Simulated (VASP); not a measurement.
# SnTe (I4/mmm) in VASP: a series of runs

SnTe is run at these levels: PBE; tasks: single point.

Everything below comes from runs of VASP 6.6.1. Logs are shortened: lines on timing, memory, paths and dates and some standing lists are left out, and cuts for length are marked.

## Step 1: The cell of the first run

It takes space group I4/mmm (No. 139, tetragonal). Conventional cell: a = 4.510 Å, b = 4.510 Å, c = 6.124 Å, α = 90.00°, β = 90.00°, γ = 90.00°. Sn (site symmetry 4/mmm) has 6 Te at 3.06 to 3.19 Å within 4.0 Å. Within 4.0 Å of Te (site symmetry 4/mmm) lie 6 Sn at 3.06 to 3.19 Å.

## Step 2: Single point, PBE (uniaxial z strain -4.0%)

INCAR

```
SYSTEM = SnTe
ALGO     = Normal         ! electronic algorithm
EDIFF    = 1E-6           ! SCF threshold, eV
ENCUT    = 500            ! plane-wave cutoff, eV
GGA      = PE             ! functional
GGA_COMPAT= .False.      
ISIF     = 2              ! what is computed and relaxed
ISMEAR   = -1             ! smearing method
LASPH    = .True.         ! aspherical terms in the spheres
LCHARG   = .False.        ! write CHGCAR
LREAL    = .False.        ! projectors in reciprocal space
LWAVE    = .False.        ! write WAVECAR
NBANDS   = 17             ! bands
NELM     = 120            ! most SCF steps
PREC     = Accurate       ! precision mode
SIGMA    = 0.02           ! smearing width, eV
```

KPOINTS

```
k-points
0
Gamma
  8 8 8
  0 0 0
```

POSCAR

```
SnTe
1.0
    0.0000000000      3.1893303454      3.0617571316
    3.1893303454      0.0000000000      3.0617571316
    3.1893303454      3.1893303454      0.0000000000
Sn Te
1 1
Direct
    0.0000000000      0.0000000000      0.0000000000
    0.5000000000      0.5000000000      0.5000000000
```

Potentials or basis: VASP PAW PBE potentials, release 64 (Sn_d, Te).

Launch:

```sh
$ cat potpaw_PBE.64/Sn_d/POTCAR potpaw_PBE.64/Te/POTCAR > POTCAR
$ mpirun -np 1 vasp_std > vasp.out
```

OUTCAR:

```text
SYSTEM = SnTe
   EDIFF = 1E-6
   ENCUT = 500
   GGA = PE
   ISIF = 2
   ISMEAR = -1
   LASPH = .True.
   LREAL = .False.
   NELM = 120
   PREC = Accurate

 ion  position               nearest neighbor table
   1  0.000  0.000  0.000-   2 3.06   2 3.06   2 3.19   2 3.19   2 3.19   2 3.19
   2  0.500  0.500  0.500-   1 3.06   1 3.06   1 3.19   1 3.19   1 3.19   1 3.19

  LATTYP: Found a body centered tetragonal cell.
 ALAT       =     4.5103942294
 C/A-ratio  =     1.3576450199

  Lattice vectors:

 A1 = (   0.0000000000,  -3.1893303454,  -3.0617571316)
 A2 = (   0.0000000000,   3.1893303454,  -3.0617571316)
 A3 = (   3.1893303454,   0.0000000000,   3.0617571316)

Analysis of symmetry for initial positions (statically):
=====================================================================
 Subroutine PRICEL returns:
 Original cell was already a primitive cell.

 Routine SETGRP: Setting up the symmetry group for a
 body centered tetragonal supercell.

 Subroutine GETGRP returns: Found 16 space group operations
 (whereof 16 operations were pure point group operations)
 out of a pool of 16 trial point group operations.

The static configuration has the point symmetry D_4h.

Analysis of symmetry for dynamics (positions and initial velocities):
=====================================================================
 Subroutine PRICEL returns:
 Original cell was already a primitive cell.

 Routine SETGRP: Setting up the symmetry group for a
 body centered tetragonal supercell.

 Subroutine GETGRP returns: Found 16 space group operations
 (whereof 16 operations were pure point group operations)
 out of a pool of 16 trial point group operations.

The dynamic configuration has the point symmetry D_4h.

 Subroutine INISYM returns: Found 16 space group operations
 (whereof 16 operations are pure point group operations),
 and found     1 'primitive' translations

----------------------------------------------------------------------------------------

                                     Primitive cell

  volume of cell :      62.2873

  direct lattice vectors                    reciprocal lattice vectors
     0.000000000  3.189330345  3.061757132    -0.156772722  0.156772722  0.163304919
     3.189330345  0.000000000  3.061757132     0.156772722 -0.156772722  0.163304919
     3.189330345  3.189330345  0.000000000     0.156772722  0.156772722 -0.163304919

  length of vectors
     4.421106738  4.421106738  4.510394229     0.275361343  0.275361343  0.275361343

  position of ions in fractional coordinates (direct lattice)
     0.000000000  0.000000000  0.000000000
[... 72 lines left out ...]
   ISPIN  =      1    spin polarized calculation?
   LNONCOLLINEAR =      F non collinear calculations
   LSORBIT =      F    spin-orbit coupling
   LASPH  =      T    aspherical Exc in radial PAW
   ENCUT  =  500.0 eV  36.75 Ry    6.06 a.u.   8.06  8.06  8.22*2*pi/ulx,y,z
   NELM   =    120;   NELMIN=  2; NELMDL= -5     # of ELM steps
   EDIFF  = 0.1E-05   stopping-criterion for ELM
   LREAL  =      F    real-space projection
[... 7 lines left out ...]
   TEBEG  =    0.0;   TEEND  =   0.0 temperature during run
   PSTRESS=    0.0 pullay stress
   NELECT =      20.0000    total number of electrons
   NUPDOWN=      -1.0000    fix difference up-down
   EMIN   =  10.00;   EMAX   =-10.00  energy-range for DOS
   EFERMI =   0.00;   METHOD = LEGACY
   ISMEAR =    -1;   SIGMA  =   0.02  broadening in eV -4-tet -1-fermi 0-gaus
   EFERMI_NEDOS =   21; number of points for ismear=-14 and -15
   IALGO  =     38    algorithm
   IMIX   =      4    mixing-type and parameters
     AMIX     =   0.40;   BMIX     =  1.00
     AMIX_MAG =   1.60;   BMIX_MAG =  1.00
  volume/ion in A,a.u.               =      31.14       210.17
  Fermi-wavevector in a.u.,A,eV,Ry     =   1.121033  2.118444 17.098634  1.256714
  Thomas-Fermi vector in A             =   2.257683
   LORBIT       =      0    0 simple, 1 ext, 2 COOP (PROOUT), +10 PAW based schemes
   GGA     = PE    functional components
   LHFCALC =     F    Hartree Fock is set to
   AEXX    =    0.0000 exact exchange contribution
   IVDW    =     0    specifies the selected vdW correction
   LEPSILON=     F    determine dielectric tensor
   LRPA    =     F    only Hartree local field effects (RPA)
 non-spin polarized calculation
  energy-cutoff  :      500.00
  volume of cell :       62.29
 maximum number of plane-waves:      1604
   NGX = 17   NGY = 17   NGZ = 17

 number of electron      20.0000005 magnetization

 Free energy of the ion-electron system (eV)
  ---------------------------------------------------
  ext. energy  EPLUGINS =         0.00000000
  ---------------------------------------------------
  free energy    TOTEN  =        -7.50636723 eV

  energy without entropy =       -7.50634447  energy(sigma->0) =       -7.50635585

 E-fermi :   7.0689     XC(G=0):  -9.5129

 val. band max:        6.9664293828   @ k =   0.5000   0.0000   0.0000
 cond. band min:       7.1713922230   @ k =   0.5000   0.0000   0.0000
 fundamental gap:      0.2049628402
 Fermi energy:         7.0688856811

 k-point     1 :       0.0000    0.0000    0.0000
  band No.  band energies     occupation
      1     -14.9026      2.00000
      2     -14.8969      2.00000
      3     -14.8901      2.00000
      4     -14.8859      2.00000
      5     -14.8859      2.00000
      6      -5.8335      2.00000
[... 457 lines left out ...]
      4     -14.8841      2.00000
      5     -14.8796      2.00000
      6      -4.9181      2.00000
[... 9 lines left out ...]
     16      14.8539      0.00000
     17      16.7479      0.00000

 [... further k-points ...]

------------------------ aborting loop because EDIFF is reached ----------------------------------------

  FORCE on cell =-STRESS in cart. coord.  units (eV):
  Direction    XX          YY          ZZ          XY          YZ          ZX
  --------------------------------------------------------------------------------------
  -------------------------------------------------------------------------------------
  Total        0.2752408      0.2752408      2.5849039      0.0000000     -0.0000000      0.0000000
  in kB        7.0798422      7.0798422     66.4898321      0.0000000     -0.0000000      0.0000000
  external PRESSURE =      26.8831722 kB  Pullay stress =       0.0000000 kB

 VOLUME and BASIS-vectors are now :
 -----------------------------------------------------------------------------
  energy-cutoff  :      500.00
  volume of cell :       62.29
      direct lattice vectors                 reciprocal lattice vectors
     0.000000000  3.189330345  3.061757132    -0.156772722  0.156772722  0.163304919
     3.189330345  0.000000000  3.061757132     0.156772722 -0.156772722  0.163304919
     3.189330345  3.189330345  0.000000000     0.156772722  0.156772722 -0.163304919

 POSITION                                       TOTAL-FORCE (eV/Angst)
 -----------------------------------------------------------------------------------
      0.00000      0.00000      0.00000        -0.000000      0.000000     -0.000000
      3.18933      3.18933      3.06176         0.000000     -0.000000      0.000000
 -----------------------------------------------------------------------------------
    total drift:                                0.000000     -0.000000     -0.000000

  FREE ENERGIE OF THE ION-ELECTRON SYSTEM (eV)
  ---------------------------------------------------
  free  energy   TOTEN  =        -7.5063672285 eV

  energy  without entropy=       -7.5063444683  energy(sigma->0) =       -7.50635585
```

Wall time 36 s (1 thread of Intel Xeon 8481C, shared host); peak memory 0.22 GiB.

What came out:

| Item | Value |
| --- | --- |
| Free energy | -7.5064 eV |
| Pressure | 2.7 GPa |
| Band gap on the k mesh | 0.20 eV |

Levels at points of the mesh, in eV from the valence-band top:
```
           k point  band 6  band 7  band 8  band 9  band 10  band 11  band 12  band 13  band 14  band 15
(0.00, 0.00, 0.00)  -12.80   -4.60   -2.42   -1.96    -1.96     3.07     3.07     4.11     4.70     4.70
(0.50, 0.00, 0.00)  -11.51   -8.33   -1.83   -1.74     0.00     0.21     0.32     0.56     7.83     8.63
(0.50, 0.50, 0.00)  -11.05   -6.59   -5.63   -3.79    -3.79     2.13     4.89     4.89     6.92     9.05
(0.50, 0.00, 0.50)  -11.28   -6.33   -5.54   -3.92    -3.45     2.25     4.51     5.62     6.26     8.95
```

Caveat: the cell differs from its parent crystal (uniaxial z strain -4.0%); the stress differs along the axes, from 1 to 7 GPa; semilocal functionals underestimate gaps, and a narrow one can read as zero; spin-orbit coupling is left out, which moves the levels of the heavy elements.

## Step 3: Single point, PBE (uniaxial z strain -3.0%)

INCAR

```
SYSTEM = SnTe
  PREC = Accurate
  ENCUT = 500
  EDIFF = 1E-6
  ISMEAR = -1
  SIGMA = 0.02
  LREAL = .False.
  LASPH = .True.
  NELM = 120
  ALGO = Normal
  ISIF = 2
  LWAVE = .False.
  LCHARG = .False.
  GGA = PE
  NBANDS = 17
  GGA_COMPAT = .False.
```

KPOINTS

```
Automatic mesh
0
Gamma
  8 8 8
  0 0 0
```

POSCAR

```
SnTe
1.0
    0.0000000000      3.1893303454      3.0936504351
    3.1893303454      0.0000000000      3.0936504351
    3.1893303454      3.1893303454      0.0000000000
Sn Te
1 1
Direct
    0.0000000000      0.0000000000      0.0000000000
    0.5000000000      0.5000000000      0.5000000000
```

Potentials or basis: VASP PAW PBE potentials, release 64 (Sn_d, Te).

Launch:

```sh
$ cat potpaw_PBE.64/Sn_d/POTCAR potpaw_PBE.64/Te/POTCAR > POTCAR
$ mpirun -np 1 vasp_std > vasp.out
```

Run time: 69 s. Hardware: 1 thread of AMD EPYC (Zen 4), shared host; peak memory 0.19 GiB.

The run converged. Its results:

| Quantity | Value |
| --- | --- |
| Free energy | -7.5298 eV |
| Pressure | 2.1 GPa |
| Band gap on the k mesh | 0.13 eV |

Stress tensor (GPa, compression positive):
```
0.66 0.00 0.00
0.00 0.66 0.00
0.00 0.00 4.83
```

Levels at points of the mesh, in eV from the valence-band top:
```tsv
k point	band 8	band 9	band 10	band 11	band 12	band 13
(0.00, 0.00, 0.00)	-2.34	-2.00	-2.00	3.11	3.11	3.87
(0.50, 0.00, 0.00)	-1.82	-1.75	0.00	0.13	0.33	0.50
(0.50, 0.50, 0.00)	-5.57	-3.75	-3.75	2.16	4.83	4.83
(0.50, 0.00, 0.50)	-5.50	-3.85	-3.50	2.24	4.56	5.37
```

Caveat: the cell differs from its parent crystal (uniaxial z strain -3.0%); semilocal functionals underestimate gaps, and a narrow one can read as zero; spin-orbit coupling is left out, which moves the levels of the heavy elements. A k mesh can miss the band edges.
